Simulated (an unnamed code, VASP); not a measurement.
# One calculation of ReS, two programs

```
CELL_PARAMETERS angstrom
0.00000 2.47041 2.47041
2.47041 0.00000 2.47041
2.47041 2.47041 0.00000
ATOMIC_POSITIONS crystal
Re 0.00000 0.00000 0.00000
S 0.50000 0.50000 0.50000
```

Alike in both runs: functional PBE; k mesh 20 × 20 × 20; occupations gaussian, width 0.1 eV; collinear spin.

The unnamed code relaxed the structure, and its values are those at the end. VASP's run is a single point on that final structure, the one shown.

```csv
,VASP,unnamed code
version,VASP 6.6.1,unnamed code
potentials or method,"VASP PAW PBE potentials, release 64 (Re_sv_GW, S)","scalar-relativistic, plane waves, PAW"
plane-wave cutoff (eV),560,420
valence electrons in the cell,21,21
```

```csv
,VASP,unnamed code,unnamed code less VASP
gap on the k mesh at the Fermi level (eV),none,none,-
pressure (GPa),-0.6,0.0,+0.58
net moment per atom (μB),0.55,0.53,-0.021
size of the moment on the site where the two differ most (μB),0.99,0.77,-0.218
```

Site moments also hang on the region over which each program counts them. A gap of «none» marks a metal or a gap that the smearing closes. The functional is the same, so the differences come from potentials, cutoffs and numerics.

Spin-orbit coupling is off throughout.

Run times:

|  | unnamed code | VASP |
| --- | --- | --- |
| wall time | 82 s | not given |
| run on | 1 thread | 1 core |
| processor | Arm Neoverse N1 | Intel Xeon Platinum 8259CL (Skylake/Cascade Lake) |
| launch command | `dft run input.yaml --threads 1 --pin off --max-ram 2560MiB --backend cpu --events-out ev --progress --plain --runs-dir out` | `mpirun -np 1 vasp_std > vasp.out` |

Each time is that of a single run on a host shared with other jobs, which can slow it. The unnamed code's time covers its whole relaxation, of 3 steps. The unnamed code was a development build.
